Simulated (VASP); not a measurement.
# LuIn2SiAu2 (P-4m2) in VASP: a series of runs, part 2 of 2

VASP 6.6.1. The steps go on from the part before.

**3. Single point, PBE**

This run uses another cell than the first one, of 21.57 Å³/atom.

Input file INCAR:

```
SYSTEM = LuIn2SiAu2
PREC = Accurate
ENCUT = 520
EDIFF = 1E-7
ISMEAR = 0
SIGMA = 0.1
LREAL = .FALSE.
LASPH = .TRUE.
NELM = 100
ALGO = Fast
ISIF = 2
LWAVE = .FALSE.
LCHARG = .FALSE.
GGA = PE
NBANDS = 48
```

Input file KPOINTS:

```
Automatic mesh
0
G
  8 8 4
  0 0 0
```

Input file POSCAR:

```
LuIn2SiAu2
1.0
    4.1382300009      0.0000000000      0.0000000000
    0.0000000000      4.1382300009      0.0000000000
    0.0000000000      0.0000000000      7.5559930872
Lu In Si Au
1 2 1 2
Direct
    0.5000000000      0.5000000000      0.0000000000
    0.5000000000      0.0000000000      0.3570468114
    0.0000000000      0.5000000000      0.6429531886
    0.0000000000      0.0000000000      0.0000000000
    0.5000000000      0.0000000000      0.7295573006
    0.0000000000      0.5000000000      0.2704426994
```

Potentials or basis: VASP PAW PBE potentials, release 64 (Lu, In_d, Si, Au).

Launch:

```bash
$ cat potpaw_PBE.64/Lu/POTCAR potpaw_PBE.64/In_d/POTCAR potpaw_PBE.64/Si/POTCAR potpaw_PBE.64/Au/POTCAR > POTCAR
$ mpirun -np 1 vasp_std > vasp.out
```

OUTCAR:

```text
SYSTEM = LuIn2SiAu2
   PREC = Accurate
   ENCUT = 520
   EDIFF = 1E-7
   ISMEAR = 0
   LREAL = .FALSE.
   LASPH = .TRUE.
   NELM = 100
   ISIF = 2
   GGA = PE

 ion  position               nearest neighbor table
   1  0.500  0.500  0.000-   5 2.91   6 2.91   5 2.91   6 2.91   4 2.93   4 2.93   4 2.93   4 2.93
                             3 3.40   2 3.40   3 3.40   2 3.40
   2  0.500  0.000  0.357-   5 2.81   6 3.00   6 3.00   6 3.00   6 3.00   1 3.40   4 3.40   4 3.40
                             1 3.40   3 3.64   3 3.64   3 3.64   3 3.64
   3  0.000  0.500  0.643-   6 2.81   5 3.00   5 3.00   5 3.00   5 3.00   1 3.40   1 3.40   4 3.40
                             4 3.40   2 3.64   2 3.64   2 3.64   2 3.64
   4  0.000  0.000  0.000-   5 2.91   6 2.91   6 2.91   5 2.91   1 2.93   1 2.93   1 2.93   1 2.93
                             2 3.40   2 3.40   3 3.40   3 3.40
   5  0.500  0.000  0.730-   2 2.81   1 2.91   4 2.91   1 2.91   4 2.91   3 3.00   3 3.00   3 3.00
                             3 3.00
   6  0.000  0.500  0.270-   3 2.81   1 2.91   4 2.91   4 2.91   1 2.91   2 3.00   2 3.00   2 3.00
                             2 3.00

  LATTYP: Found a simple tetragonal cell.
 ALAT       =     4.1382300009
 C/A-ratio  =     1.8258997411

  Lattice vectors:

 A1 = (   4.1382300009,   0.0000000000,   0.0000000000)
 A2 = (   0.0000000000,   4.1382300009,   0.0000000000)
 A3 = (   0.0000000000,   0.0000000000,   7.5559930872)

Analysis of symmetry for initial positions (statically):
=====================================================================
 Subroutine PRICEL returns:
 Original cell was already a primitive cell.

 Routine SETGRP: Setting up the symmetry group for a
 simple tetragonal supercell.

 Subroutine GETGRP returns: Found  8 space group operations
 (whereof  8 operations were pure point group operations)
 out of a pool of 16 trial point group operations.

The static configuration has the point symmetry D_2d.

Analysis of symmetry for dynamics (positions and initial velocities):
=====================================================================
 Subroutine PRICEL returns:
 Original cell was already a primitive cell.

 Routine SETGRP: Setting up the symmetry group for a
 simple tetragonal supercell.

 Subroutine GETGRP returns: Found  8 space group operations
[... 140 lines left out ...]
   LEPSILON=     F    determine dielectric tensor
   LRPA    =     F    only Hartree local field effects (RPA)
 non-spin polarized calculation
 RMM-DIIS sequential band-by-band and
 Gauss-broadening in eV      SIGMA  =   0.10
  energy-cutoff  :      520.00
  volume of cell :      129.40
 maximum number of plane-waves:      3532
 NGX is ok and might be reduce to    32

 number of electron      76.9999985 magnetization

 Free energy of the ion-electron system (eV)
  ---------------------------------------------------
  ext. energy  EPLUGINS =         0.00000000
  ---------------------------------------------------
  free energy    TOTEN  =       -23.66581361 eV

  energy without entropy =      -23.65454685  energy(sigma->0) =      -23.66018023

 E-fermi :   7.1651     XC(G=0): -11.1049

 val. band max:        7.1473339290   @ k =   0.5000   0.2500   0.0000
 cond. band min:       7.1684524982   @ k =   0.1250   0.0000   0.0000
 fundamental gap:      0.0211185692
 Fermi energy:         7.1651197558

 k-point     1 :       0.0000    0.0000    0.0000
  band No.  band energies     occupation
      1     -49.0311      2.00000
      2     -19.8211      2.00000
      3     -19.6897      2.00000
      4     -19.6897      2.00000
      5      -7.4296      2.00000
      6      -7.4155      2.00000
[... 1213 lines left out ...]
     47      12.0545      0.00000
     48      13.0019      0.00000

 [... further k-points ...]

------------------------ aborting loop because EDIFF is reached ----------------------------------------

  FORCE on cell =-STRESS in cart. coord.  units (eV):
  Direction    XX          YY          ZZ          XY          YZ          ZX
  --------------------------------------------------------------------------------------
  -------------------------------------------------------------------------------------
  Total        0.0290511      0.0290511      0.0262300      0.0000000      0.0000000      0.0000000
  in kB        0.3597100      0.3597100      0.3247791      0.0000000      0.0000000      0.0000000
  external PRESSURE =       0.3480663 kB  Pullay stress =       0.0000000 kB

 VOLUME and BASIS-vectors are now :
 -----------------------------------------------------------------------------
  energy-cutoff  :      520.00
  volume of cell :      129.40
      direct lattice vectors                 reciprocal lattice vectors
     4.138230001  0.000000000  0.000000000     0.241649207  0.000000000  0.000000000
     0.000000000  4.138230001  0.000000000     0.000000000  0.241649207  0.000000000
     0.000000000  0.000000000  7.555993087     0.000000000  0.000000000  0.132345277

 POSITION                                       TOTAL-FORCE (eV/Angst)
 -----------------------------------------------------------------------------------
      2.06912      2.06912      0.00000        -0.000000      0.000000      0.000000
      2.06912      0.00000      2.69784        -0.000000     -0.000000     -0.001001
      0.00000      2.06912      4.85815        -0.000000     -0.000000      0.001001
      0.00000      0.00000      0.00000        -0.000000     -0.000000      0.000000
      2.06912      0.00000      5.51253         0.000000     -0.000000     -0.015903
      0.00000      2.06912      2.04346        -0.000000     -0.000000      0.015903
 -----------------------------------------------------------------------------------
    total drift:                                0.000000     -0.000000     -0.000000

  FREE ENERGIE OF THE ION-ELECTRON SYSTEM (eV)
  ---------------------------------------------------
  free  energy   TOTEN  =       -23.6658136140 eV

  energy  without entropy=      -23.6545468458  energy(sigma->0) =      -23.66018023
```

stdout:

```text
POSCAR found type information on POSCAR LuInSiAu
 POSCAR found :  4 types and       6 ions
[... 47 lines left out ...]
 num prob  num prob  num prob  num prob  num prob  num prob  num prob  num prob  num prob  num prob  num prob  num prob  num prob  num prob  num prob  num prob  num prob  num prob  num prob  num prob  num prob  num prob  num prob  num prob  num prob  num prob  num prob  num prob  num prob  num prob  num prob  num prob  num prob  num prob  num prob  num prob  num prob  num prob  num prob  num prob  num prob  num prob  num prob  num prob  num prob  num prob  num prob  num prob  num prob  num prob  num prob  num prob  num prob  num prob  num prob  num prob  num prob  num prob RMM:  34    -0.236658097433E+02   -0.94374E-06   -0.10127E-05  4428   0.537E-03    0.126E-03
 num prob  num prob  num prob  num prob  num prob  num prob  num
```

It took 27 min on 1 thread of AMD EPYC, shared host; peak memory 0.42 GiB.

Results:

```yaml
Free_energy: -23.6658 eV
Pressure: 0.0 GPa
Largest_force: 0.016 eV/Å
Band_gap_on_the_k_mesh: zero (an odd number of electrons rules out a gap without spin polarisation)
```

Forces in eV/Å, atoms in the order of the input:
```
Lu   0.000  0.000  0.000
In   0.000  0.000 -0.001
In   0.000  0.000  0.001
Si   0.000  0.000  0.000
Au   0.000  0.000 -0.016
Au   0.000  0.000  0.016
```

Levels at points of the mesh, in eV from the Fermi level:
| k point | band 36 | band 37 | band 38 | band 39 | band 40 | band 41 |
| --- | --- | --- | --- | --- | --- | --- |
| (0.00, 0.00, 0.00) | -0.51 | -0.51 | 0.61 | 0.98 | 1.21 | 1.21 |
| (0.50, 0.00, 0.00) | -3.26 | -2.75 | -0.89 | 1.96 | 1.98 | 2.69 |
| (0.50, 0.50, 0.00) | -1.96 | -1.96 | -1.87 | -1.30 | -1.30 | -0.55 |
| (0.00, 0.00, 0.50) | -0.34 | -0.02 | -0.02 | 0.19 | 0.19 | 0.84 |
| (0.50, 0.00, 0.50) | -1.80 | -0.94 | -0.89 | -0.62 | 1.30 | 2.36 |
| (0.50, 0.50, 0.50) | -2.22 | -2.22 | -2.11 | -1.75 | 0.19 | 0.19 |

Caveat: spin-orbit coupling is left out, which moves the levels of the heavy elements.

**4. Relaxation of cell and atoms, PBE**

This run uses another cell than the first one, of 23.35 Å³/atom.

Input file INCAR:

```
SYSTEM = LuIn2SiAu2
  PREC = Accurate
  ENCUT = 600
  EDIFF = 1E-7
  ISMEAR = 0
  SIGMA = 0.2
  LREAL = .False.
  LASPH = .True.
  NELM = 80
  ALGO = Normal
  ISIF = 3
  LWAVE = .False.
  LCHARG = .False.
  GGA = PE
  IBRION = 2
  NSW = 36
  EDIFFG = -0.08
```

Input file KPOINTS:

```
regular mesh
0
Gamma
  4 4 2
  0 0 0
```

Input file POSCAR:

```
LuIn2SiAu2
1.0
    4.3784448300      0.0000000000      0.0000000000
    0.0000000000      4.3784448300      0.0000000000
    0.0000000000      0.0000000000      7.3075330700
Lu In Si Au
1 2 1 2
Direct
    0.5000000000      0.5000000000      0.0000000000
    0.5000000000      0.0000000000      0.3182089900
    0.0000000000      0.5000000000      0.6817910100
    0.0000000000      0.0000000000      0.0000000000
    0.5000000000      0.0000000000      0.8291289800
    0.0000000000      0.5000000000      0.1708710200
```

Launch:

```bash
$ cat potpaw_PBE.64/Lu/POTCAR potpaw_PBE.64/In_d/POTCAR potpaw_PBE.64/Si/POTCAR potpaw_PBE.64/Au/POTCAR > POTCAR
$ mpirun -np 1 vasp_std > vasp.out
```

Wall time 78 min (1 thread of AMD EPYC, shared host); peak memory 0.33 GiB.

It converged, with:

```yaml
Free_energy: -23.6450 eV
Relaxed_volume: 21.69 Å³/atom
Relaxed_cell: a = 4.093 Å, b = 4.093 Å, c = 7.767 Å, α = 90.00°, β = 90.00°, γ = 90.00°
Space_group_after_relaxing_to_0.1_Å: P-4m2 (No. 115)
Energy_gained_by_relaxing: 458.2 meV/atom
Ionic_steps: 19
Pressure_after_relaxing: -0.1 GPa
Largest_force_after_relaxing: 0.051 eV/Å
Band_gap_on_the_k_mesh: zero (an odd number of electrons rules out a gap without spin polarisation)
```

Forces on the atoms (eV/Å):
```
Lu   0.000  0.000  0.000
In   0.000  0.000 -0.016
In   0.000  0.000  0.016
Si   0.000  0.000  0.000
Au   0.000  0.000 -0.051
Au   0.000  0.000  0.051
```

Stress tensor (GPa, compression positive):
```
 0.02  0.00  0.00
 0.00  0.02  0.00
 0.00  0.00 -0.29
```

Step by step:
```csv
step,energy change (eV),largest force (eV/Å),pressure (GPa),volume (Å³)
1,0.0000,3.4456,11.49,140.09
2,-0.7148,0.2731,-5.89,176.82
3,-1.0201,1.0249,-1.87,161.48
4,-1.0203,1.0576,-1.71,161.04
5,-1.2125,1.0829,-1.70,157.06
6,-1.8082,1.1156,-1.31,145.51
7,-2.4287,0.0877,5.23,124.13
8,-2.4245,0.7311,1.50,131.00
9,-2.4719,0.4732,2.88,127.79
10,-2.6107,0.1167,0.49,130.43
11,-2.6196,0.3393,-0.22,131.42
12,-2.7084,0.2125,-0.91,131.85
13,-2.7347,0.1806,-1.18,132.12
14,-2.7350,0.1845,-1.15,132.09
15,-2.7437,0.1364,0.76,128.74
16,-2.7457,0.1518,0.20,129.72
17,-2.7457,0.1526,0.13,129.78
18,-2.7480,0.1015,0.05,129.90
19,-2.7494,0.0511,-0.08,130.12
```

Final structure:
```xyz
6
Lattice="4.0931 0.0000 0.0000 0.0000 4.0931 0.0000 0.0000 0.0000 7.7667" Properties=species:S:1:pos:R:3 pbc="T T T"
Lu    2.0465    2.0465    0.0000
In    2.0465    0.0000    2.8024
In    0.0000    2.0465    4.9643
Si    0.0000    0.0000    0.0000
Au    2.0465    0.0000    5.6632
Au    0.0000    2.0465    2.1035
```

Levels at points of the mesh, in eV from the Fermi level:
| k point | band 35 | band 36 | band 37 | band 38 | band 39 | band 40 | band 41 | band 42 |
| --- | --- | --- | --- | --- | --- | --- | --- | --- |
| (0.00, 0.00, 0.00) | -0.32 | -0.24 | -0.24 | 0.39 | 0.87 | 1.38 | 1.38 | 1.91 |
| (0.50, 0.00, 0.00) | -3.79 | -3.25 | -2.74 | -0.81 | 1.82 | 1.84 | 2.80 | 2.85 |
| (0.50, 0.50, 0.00) | -3.08 | -1.89 | -1.89 | -1.75 | -1.12 | -1.12 | -0.63 | -0.42 |
| (0.00, 0.00, 0.50) | -2.67 | -0.17 | 0.20 | 0.20 | 0.42 | 0.42 | 1.08 | 2.59 |
| (0.50, 0.00, 0.50) | -3.98 | -1.92 | -1.10 | -0.80 | -0.72 | 1.16 | 2.59 | 3.65 |
| (0.50, 0.50, 0.50) | -3.02 | -2.10 | -2.07 | -2.07 | -1.70 | 0.17 | 0.17 | 1.03 |

Caveat: the k points lie up to 0.40 Å⁻¹ apart in the final cell, too coarse for converged energies and pressures of a metal; spin-orbit coupling is left out, which moves the levels of the heavy elements; the relaxation stopped at a loose force limit of 0.08 eV/Å, so its end isn't a converged minimum.

**5. Overview**

| task | cell | k mesh | cutoff (eV) | smearing | gap on the mesh (eV) | pressure (GPa) | largest force (eV/Å) |
| --- | --- | --- | --- | --- | --- | --- | --- |
| single point | a = 4.100, b = 4.100, c = 7.776 Å, 6 atoms, atomic positions A | 4 × 4 × 2 | 520 | gaussian 0.2 eV | none | -0.6 | 0.05 |
| single point | a = 4.138, b = 4.138, c = 7.556 Å, 6 atoms, atomic positions B | 8 × 8 × 4 | 520 | gaussian 0.1 eV | none | 0.0 | 0.02 |
| relaxation of cell and atoms | relaxed from a = 4.378, b = 4.378, c = 7.308 Å, 6 atoms, atomic positions C | 4 × 4 × 2 | 600 | gaussian 0.2 eV | none | -0.1 | 0.05 |

Alike in all rows: level PBE; potentials or basis VASP PAW PBE potentials, release 64 (Lu, In_d, Si, Au); no spin polarisation.

Caveats: some runs use coarse meshes; spin-orbit coupling is left out, which moves the levels of the heavy elements; the relaxation stopped at a loose force limit of 0.08 eV/Å, so its end isn't a converged minimum (at least some runs).

Absolute energies hang on the potentials; compare differences alone.

The gap in the log of VASP goes by the Fermi energy; the results here count the filled bands.